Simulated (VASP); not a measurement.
# AlB2N3 (P3m1) in VASP: notebook, part 2 of 2

VASP 6.6.1. The steps go on from the part before.

### Step 3. Single point, PBE

This run uses another cell than the first one, of 7.50 Å³/atom.

INCAR

```
SYSTEM = AlB2N3
  PREC = Accurate
  ENCUT = 600
  EDIFF = 1E-6
  ISMEAR = 0
  SIGMA = 0.02
  LREAL = .FALSE.
  LASPH = .TRUE.
  NELM = 120
  ALGO = Normal
  ISIF = 2
  LWAVE = .FALSE.
  LCHARG = .TRUE.
  GGA = PE
  LELF = .TRUE.
  LVHAR = .TRUE.
  NBANDS = 21
  GGA_COMPAT = .FALSE.
```

KPOINTS

```
regular mesh
0
G
  12 12 4
  0 0 0
```

POSCAR

```
AlB2N3
1.0
    2.7629054583      0.0000000000      0.0000000000
   -1.3814527291      2.3927463151      0.0000000000
    0.0000000000      0.0000000000      6.8048466942
Al B N
1 2 3
Direct
    0.6666666667      0.3333333333      0.3349780438
    0.0000000000      0.0000000000      0.9799000358
    0.3333333333      0.6666666667      0.6746780806
    0.6666666667      0.3333333333      0.0566570008
    0.3333333333      0.6666666667      0.4504805248
    0.0000000000      0.0000000000      0.7533063143
```

Potentials or basis: VASP PAW PBE potentials, release 64 (Al, B, N).

Run with:

```bash
$ cat potpaw_PBE.64/Al/POTCAR potpaw_PBE.64/B/POTCAR potpaw_PBE.64/N/POTCAR > POTCAR
$ mpirun -np 1 vasp_std > vasp.out
```

OUTCAR:

```text
SYSTEM = AlB2N3
   PREC = Accurate
   ENCUT = 600
   EDIFF = 1E-6
   ISMEAR = 0
   LREAL = .FALSE.
   LASPH = .TRUE.
   NELM = 120
   ISIF = 2
   GGA = PE

 ion  position               nearest neighbor table
   1  0.667  0.333  0.335-   5 1.78   5 1.78   5 1.78   4 1.89
   2  0.000  0.000  0.980-   6 1.54   4 1.68   4 1.68   4 1.68
   3  0.333  0.667  0.675-   5 1.53   6 1.68   6 1.68   6 1.68
   4  0.667  0.333  0.057-   2 1.68   2 1.68   2 1.68   1 1.89
   5  0.333  0.667  0.450-   3 1.53   1 1.78   1 1.78   1 1.78
   6  0.000  0.000  0.753-   2 1.54   3 1.68   3 1.68   3 1.68

  LATTYP: Found a hexagonal cell.
 ALAT       =     2.7629054583
 C/A-ratio  =     2.4629314310

  Lattice vectors:

 A1 = (   2.7629054583,   0.0000000000,   0.0000000000)
 A2 = (  -1.3814527291,   2.3927463151,   0.0000000000)
 A3 = (   0.0000000000,   0.0000000000,   6.8048466942)

Analysis of symmetry for initial positions (statically):
=====================================================================
 Subroutine PRICEL returns:
 Original cell was already a primitive cell.

 Routine SETGRP: Setting up the symmetry group for a
 hexagonal supercell.

 Subroutine GETGRP returns: Found  6 space group operations
 (whereof  6 operations were pure point group operations)
 out of a pool of 24 trial point group operations.

The static configuration has the point symmetry C_3v.

Analysis of symmetry for dynamics (positions and initial velocities):
=====================================================================
 Subroutine PRICEL returns:
 Original cell was already a primitive cell.

 Routine SETGRP: Setting up the symmetry group for a
 hexagonal supercell.

 Subroutine GETGRP returns: Found  6 space group operations
 (whereof  6 operations were pure point group operations)
 out of a pool of 24 trial point group operations.

The dynamic configuration has the point symmetry C_3v.

 Subroutine INISYM returns: Found  6 space group operations
 (whereof  6 operations are pure point group operations),
 and found     1 'primitive' translations

----------------------------------------------------------------------------------------

                                     Primitive cell

  volume of cell :      44.9864

  direct lattice vectors                    reciprocal lattice vectors
     2.762905458  0.000000000  0.000000000     0.361937828  0.208964902  0.000000000
    -1.381452729  2.392746315  0.000000000     0.000000000  0.417929805  0.000000000
     0.000000000  0.000000000  6.804846694     0.000000000  0.000000000  0.146954082

  length of vectors
     2.762905458  2.762905458  6.804846694     0.417929805  0.417929805  0.146954082

  position of ions in fractional coordinates (direct lattice)
     0.666666667  0.333333333  0.334978044
     0.000000000  0.000000000  0.979900036
     0.333333333  0.666666667  0.674678081
     0.666666667  0.333333333  0.056657001
     0.333333333  0.666666667  0.450480525
     0.000000000  0.000000000  0.753306314

  ion indices of the primitive-cell ions
   primitive index   ion index
                 1           1
                 2           2
                 3           3
                 4           4
[... 30 lines left out ...]
            Coordinates               Weight
  0.000000  0.000000  0.000000      1.000000
  0.083333 -0.000000  0.000000      6.000000
  0.166667 -0.000000  0.000000      6.000000
  0.250000 -0.000000  0.000000      6.000000
  0.333333 -0.000000  0.000000      6.000000
  0.416667  0.000000  0.000000      6.000000
[... 16 lines left out ...]
  0.166667 -0.000000  0.250000      6.000000
  0.000000  0.166667  0.250000      6.000000
 [... further k-points ...]
   k-points           NKPTS =     69   k-points in BZ     NKDIM =     69   number of bands    NBANDS=     21
   number of dos      NEDOS =    301   number of ions     NIONS =      6
   total plane-waves  NPLWV =  31104
   dimension x,y,z NGX =    24 NGY =   24 NGZ =   54
   dimension x,y,z NGXF=    48 NGYF=   48 NGZF=  108
   ions per type =               1   2   3
   NGX,Y,Z   is equivalent  to a cutoff of  14.44, 14.44, 13.19 a.u.
   NGXF,Y,Z  is equivalent  to a cutoff of  28.88, 28.88, 26.38 a.u.
 SYSTEM =  AlB2N3
   PREC   = accura    normal or accurate (medium, high low for compatibility)
   ISTART =      0    job   : 0-new  1-cont  2-samecut
   ICHARG =      2    charge: 1-file 2-atom 10-const
   ISPIN  =      1    spin polarized calculation?
   LNONCOLLINEAR =      F non collinear calculations
   LSORBIT =      F    spin-orbit coupling
   LASPH  =      T    aspherical Exc in radial PAW
   ENCUT  =  600.0 eV  44.10 Ry    6.64 a.u.   5.52  5.52 13.59*2*pi/ulx,y,z
   NELM   =    120;   NELMIN=  2; NELMDL= -5     # of ELM steps
   EDIFF  = 0.1E-05   stopping-criterion for ELM
   LREAL  =      F    real-space projection
   EDIFFG = 0.1E-04   stopping-criterion for IOM
   NSW    =      0    number of steps for IOM
   IBRION =     -1    ionic relax: 0-MD 1-quasi-New 2-CG
   NFREE  =      0    steps in history (QN), initial steepest desc. (CG)
   ISIF   =      2    stress and relaxation
   ISYM   =      2    0-nonsym 1-usesym 2-fastsym
   POTIM  = 0.5000    time-step for ionic-motion
   TEBEG  =    0.0;   TEEND  =   0.0 temperature during run
   PSTRESS=    0.0 pullay stress
   NELECT =      24.0000    total number of electrons
   NUPDOWN=      -1.0000    fix difference up-down
   EMIN   =  10.00;   EMAX   =-10.00  energy-range for DOS
   EFERMI =   0.00;   METHOD = LEGACY
   ISMEAR =     0;   SIGMA  =   0.02  broadening in eV -4-tet -1-fermi 0-gaus
   EFERMI_NEDOS =   21; number of points for ismear=-14 and -15
   IALGO  =     38    algorithm
   IMIX   =      4    mixing-type and parameters
     AMIX     =   0.40;   BMIX     =  1.00
     AMIX_MAG =   1.60;   BMIX_MAG =  1.00
  volume/ion in A,a.u.               =       7.50        50.60
  Fermi-wavevector in a.u.,A,eV,Ry     =   1.327756  2.509095 23.986196  1.762936
  Thomas-Fermi vector in A             =   2.457044
   LORBIT       =      0    0 simple, 1 ext, 2 COOP (PROOUT), +10 PAW based schemes
   GGA     = PE    functional components
   LHFCALC =     F    Hartree Fock is set to
   AEXX    =    0.0000 exact exchange contribution
   IVDW    =     0    specifies the selected vdW correction
   LEPSILON=     F    determine dielectric tensor
   LRPA    =     F    only Hartree local field effects (RPA)
 non-spin polarized calculation
 Gauss-broadening in eV      SIGMA  =   0.02
  energy-cutoff  :      600.00
  volume of cell :       44.99
 maximum number of plane-waves:      1539
 NGX is ok and might be reduce to    24
   NGX = 11   NGY = 11   NGZ = 27

 number of electron      24.0000002 magnetization

 Free energy of the ion-electron system (eV)
  ---------------------------------------------------
  ext. energy  EPLUGINS =         0.00000000
  ---------------------------------------------------
  free energy    TOTEN  =       -47.73569623 eV

  energy without entropy =      -47.73569623  energy(sigma->0) =      -47.73569623

 E-fermi :   7.1670     XC(G=0): -11.9482

 val. band max:        6.9891690787   @ k =   0.0000   0.0000   0.0000
 cond. band min:      10.0240133436   @ k =   0.5000  -0.0000   0.0000
 fundamental gap:      3.0348442649
 Fermi energy:         7.1670058203

 k-point     1 :       0.0000    0.0000    0.0000
  band No.  band energies     occupation
      1     -11.3232      2.00000
      2      -9.4214      2.00000
      3      -8.6835      2.00000
      4      -0.6001      2.00000
      5       0.6084      2.00000
      6       5.0805      2.00000
[... 565 lines left out ...]
     20      17.9143      0.00000
     21      18.7379      0.00000

 [... further k-points ...]

------------------------ aborting loop because EDIFF is reached ----------------------------------------

  FORCE on cell =-STRESS in cart. coord.  units (eV):
  Direction    XX          YY          ZZ          XY          YZ          ZX
  --------------------------------------------------------------------------------------
  -------------------------------------------------------------------------------------
  Total       -0.0421122     -0.0421122     -0.0682615     -0.0000000     -0.0000000      0.0000000
  in kB       -1.4998126     -1.4998126     -2.4311138     -0.0000000     -0.0000000      0.0000000
  external PRESSURE =      -1.8102463 kB  Pullay stress =       0.0000000 kB

 VOLUME and BASIS-vectors are now :
 -----------------------------------------------------------------------------
  energy-cutoff  :      600.00
  volume of cell :       44.99
      direct lattice vectors                 reciprocal lattice vectors
     2.762905458  0.000000000  0.000000000     0.361937828  0.208964902  0.000000000
    -1.381452729  2.392746315  0.000000000     0.000000000  0.417929805  0.000000000
     0.000000000  0.000000000  6.804846694     0.000000000  0.000000000  0.146954082

 POSITION                                       TOTAL-FORCE (eV/Angst)
 -----------------------------------------------------------------------------------
      1.38145      0.79758      2.27947         0.000000     -0.000000     -0.018418
      0.00000      0.00000      6.66807         0.000000     -0.000000      0.016245
     -0.00000      1.59516      4.59108         0.000000     -0.000000      0.003689
      1.38145      0.79758      0.38554        -0.000000      0.000000      0.020212
     -0.00000      1.59516      3.06545        -0.000000      0.000000     -0.009213
      0.00000      0.00000      5.12613         0.000000     -0.000000     -0.012514
 -----------------------------------------------------------------------------------
    total drift:                               -0.000000      0.000000      0.000077

  FREE ENERGIE OF THE ION-ELECTRON SYSTEM (eV)
  ---------------------------------------------------
  free  energy   TOTEN  =       -47.7356962319 eV

  energy  without entropy=      -47.7356962319  energy(sigma->0) =      -47.73569623
```

Wall time 1.9 min (1 thread of Intel Xeon 8481C, shared host); peak memory 0.22 GiB.

What came out:

```
Free energy            : -47.7357 eV
Pressure               : -0.2 GPa
Largest force          : 0.020 eV/Å
Band gap on the k mesh : 3.03 eV (least direct gap 4.18 eV)
```

Forces on the atoms (eV/Å):
```
Al   0.000  0.000 -0.018
B    0.000  0.000  0.016
B    0.000  0.000  0.004
N    0.000  0.000  0.020
N    0.000  0.000 -0.009
N    0.000  0.000 -0.013
```
